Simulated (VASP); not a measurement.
**HfTi4S8: single point with PBE**

HfTi4S8, a slab with vacuum:

```
Ti S Hf
1.0
     6.82000    0.00000    0.00000
    -3.41000    5.90629    0.00000
     0.00000    0.00000   14.90000
Ti S Hf
4 8 1
Direct
  0.99731 0.99390 0.16553
  0.01394 0.49961 0.15553
  0.49429 0.99617 0.17211
  0.49632 0.48984 0.17173
  0.31292 0.15036 0.27354
  0.17950 0.32737 0.06973
  0.37118 0.67956 0.28284
  0.17838 0.83926 0.07039
  0.85169 0.20583 0.26366
  0.66782 0.32761 0.07461
  0.85158 0.63295 0.26341
  0.66194 0.82556 0.07657
  0.76206 0.87388 0.33755
```

* Program: VASP 6.6.1
* Task: single point
* Functional: PBE
* Potentials or basis: VASP PAW PBE potentials, release 64 (Ti_sv, S, Hf_pv)
* Cutoff: 400 eV
* k mesh: 4 × 4 × 1
* Occupations: gaussian, width 0.15 eV
* Spin: no spin polarisation

```yaml
Largest_force: 1.102 eV/Å
Band_gap_on_the_k_mesh: zero (bands 53 and 54 overlap by 0.33 eV)
```

Forces on the atoms (eV/Å):
```
Ti   0.065  0.028  0.019
Ti  -0.077 -0.025  0.007
Ti   0.058  0.109  0.041
Ti   0.127 -0.043  0.060
S    0.269  0.166 -0.209
S    0.036  0.043  0.015
S   -0.021 -0.012  0.105
S    0.059  0.020 -0.002
S    0.278 -0.099  0.118
S    0.024  0.015 -0.110
S    0.099  0.274  0.091
S    0.051  0.019  0.046
Hf  -0.967 -0.495 -0.182
```

Levels at points of the mesh, in eV from the Fermi level:
| k point | band 49 | band 50 | band 51 | band 52 | band 53 | band 54 | band 55 | band 56 | band 57 | band 58 |
| --- | --- | --- | --- | --- | --- | --- | --- | --- | --- | --- |
| (0.00, 0.00, 0.00) | -2.04 | -1.21 | -1.04 | -0.73 | -0.41 | -0.27 | 0.20 | 0.28 | 0.50 | 0.57 |
| (0.50, 0.00, 0.00) | -2.10 | -2.06 | -1.61 | -0.56 | -0.04 | 0.20 | 0.57 | 0.59 | 0.68 | 0.69 |
| (0.00, 0.50, 0.00) | -2.07 | -1.99 | -1.67 | -0.19 | -0.01 | 0.12 | 0.30 | 0.45 | 0.57 | 0.72 |
| (0.50, 0.50, 0.00) | -2.07 | -1.99 | -1.67 | -0.17 | 0.00 | 0.11 | 0.31 | 0.45 | 0.57 | 0.72 |

Run time: 20 min on 1 thread of Oxide Virtual Turin-like Processor (shared host), peak memory 0.57 GiB.

Caveat: there is no dipole correction, which matters where the two faces differ; spin-orbit coupling is left out, which moves the levels of the heavy elements.
